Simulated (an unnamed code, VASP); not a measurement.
**One calculation of SrAl3O2, two programs**

```
CELL_PARAMETERS angstrom
5.21341 0.00000 0.00000
-2.60671 4.51495 0.00000
0.00000 0.00000 5.03858
ATOMIC_POSITIONS crystal
Sr 0.00000 0.00000 0.09491
Al 0.50000 0.00000 0.54478
Al 0.00000 0.50000 0.54478
Al 0.50000 0.50000 0.54478
O 0.33333 0.66667 0.77832
O 0.66667 0.33333 0.77832
```

Alike in both runs: functional PBE; k mesh 12 × 12 × 8; occupations gaussian, width 0.1 eV; no spin polarisation.

The unnamed code relaxed the structure, and its values are those at the end. VASP's run is a single point on that final structure, the one shown.

|  | VASP | unnamed code |
| --- | --- | --- |
| version | VASP 6.6.1 | unnamed code |
| potentials or method | VASP PAW PBE potentials, release 64 (Sr_sv, Al, O) | scalar-relativistic, plane waves, PAW |
| plane-wave cutoff (eV) | 520 | 420 |
| valence electrons in the cell | 31 | 31 |

VASP gave:

- gap on the k mesh at the Fermi level (eV): none
- pressure (GPa): 0.0
- rms of the force components (eV/Å): 0.005

Question: Estimate the unnamed code's values.

Answer: gap on the k mesh at the Fermi level (eV): none; pressure (GPa): 0.0; rms of the force components (eV/Å): 0.001.

A gap of «none» marks a metal or a gap that the smearing closes.

Time and hardware:

- unnamed code: 106 s of wall time on 1 thread of an Intel Xeon at 2.7 GHz, started by `dft run input.yaml --threads 1 --pin off --max-ram 2560MiB --backend cpu --events-out ev --progress --plain --runs-dir out`.

Each time is that of a single run on a host shared with other jobs, which can slow it. The unnamed code's time covers its whole relaxation, of 4 steps. The unnamed code was a development build.
